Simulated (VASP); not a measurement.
Here is a VASP 6.6.1 calculation.

Contents of POSCAR:

```
Mg
1.0
    3.1792646675      0.0000000000      0.0000000000
   -1.5896323337      2.7533239674      0.0000000000
    0.0000000000      0.0000000000      5.1568903974
Mg
2
Direct
    0.3333333333      0.6666666667      0.2500000000
    0.6666666667      0.3333333333      0.7500000000
```

File INCAR.step1:

```
SYSTEM = Mg
  PREC = Accurate
  ENCUT = 520
  ISMEAR = -1
  SIGMA = 0.6
  LREAL = .FALSE.
  LASPH = .TRUE.
  NELM = 60
  NBANDS = 9
  GGA = PE
  ALGO = Normal
  EDIFF = 1E-4
  LWAVE = .TRUE.
  LCHARG = .FALSE.
```

INCAR.step2

```
SYSTEM = Mg
  PREC = Accurate
  ENCUT = 520
  EDIFF = 1E-7
  ISMEAR = -1
  SIGMA = 0.6
  LREAL = .FALSE.
  LASPH = .TRUE.
  NELM = 60
  ALGO = Normal
  ISIF = 2
  LWAVE = .FALSE.
  LCHARG = .TRUE.
  METAGGA = R2SCAN
  LMIXTAU = .TRUE.
  LELF = .TRUE.
  LVHAR = .TRUE.
  NBANDS = 9
  ISTART = 1
```

Contents of KPOINTS:

```
regular mesh
0
G
  11 11 6
  0 0 0
```

Potentials or basis: VASP PAW PBE potentials, release 64 (Mg).

The run is started by

```console
$ cat potpaw_PBE.64/Mg/POTCAR > POTCAR
$ cp INCAR.step1 INCAR
$ mpirun -np 1 vasp_std > vasp.out
$ cp INCAR.step2 INCAR
$ mpirun -np 1 vasp_std > vasp.out
```

(1) Estimate the band gap on the k mesh.

(2) What does it give for the pressure?

## Answers

(1) zero (bands 2 and 3 overlap by 2.07 eV).

(2) 0.8 GPa.

Caveat: so wide a smearing shifts energies and pressures; the PAW data sets were made with another functional, which shifts forces and pressure a little.

The r2SCAN single point behind this (2 atoms in its input) took 97 s on one MPI rank of Intel Xeon 8481C. The host was shared with other jobs, which can slow a run.
